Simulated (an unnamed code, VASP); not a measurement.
## Two plane-wave programs on SiC

```
Si C
1.0
     4.35629    0.00000    0.00000
     0.00000   -4.35629    0.00000
     0.00000    0.00000   -4.35629
Si C
4 4
Direct
  0.01590 0.01590 0.01590
  0.50000 0.50000 0.00000
  0.50000 0.00000 0.50000
  0.00000 0.50000 0.50000
  0.75000 0.75000 0.75000
  0.25000 0.25000 0.75000
  0.25000 0.75000 0.25000
  0.75000 0.25000 0.25000
```

Alike in both runs: task single point; functional r2SCAN; k mesh 6 × 6 × 6; occupations gaussian, width 0.05 eV; no spin polarisation.

|  | VASP | unnamed code |
| --- | --- | --- |
| version | VASP 6.6.1 | unnamed code |
| potentials or method | VASP PAW PBE potentials, release 64 (Si, C) | scalar-relativistic, plane waves, PAW |
| plane-wave cutoff (eV) | 520 | 500 |
| valence electrons in the cell | 32 | 32 |

```csv
,VASP,unnamed code,unnamed code less VASP
gap on the k mesh at the Fermi level (eV),1.10,1.09,-0.010
least direct gap on the mesh (eV),1.10,1.09,-0.010
pressure (GPa),0.2,0.4,+0.19
"traceless stress, the component that is largest in VASP (GPa)",0.68,0.69,+0.008
rms of the force components (eV/Å),0.650,0.651,+0.0010
```

VASP's potentials were made for PBE, not for r2SCAN. Atom by atom the forces differ by 0.002 eV/Å (rms over components).

Cost of the runs:

- unnamed code: 17 s of wall time on 1 thread of an Intel Xeon Platinum 8259CL (Skylake/Cascade Lake), started by `dft run input.yaml --threads 1 --pin off --max-ram 2560MiB --backend cpu --events-out ev --progress --plain --runs-dir out`.

Each time is that of a single run on a host shared with other jobs, which can slow it. A run may also have computed things that aren't shown. The unnamed code was a development build.
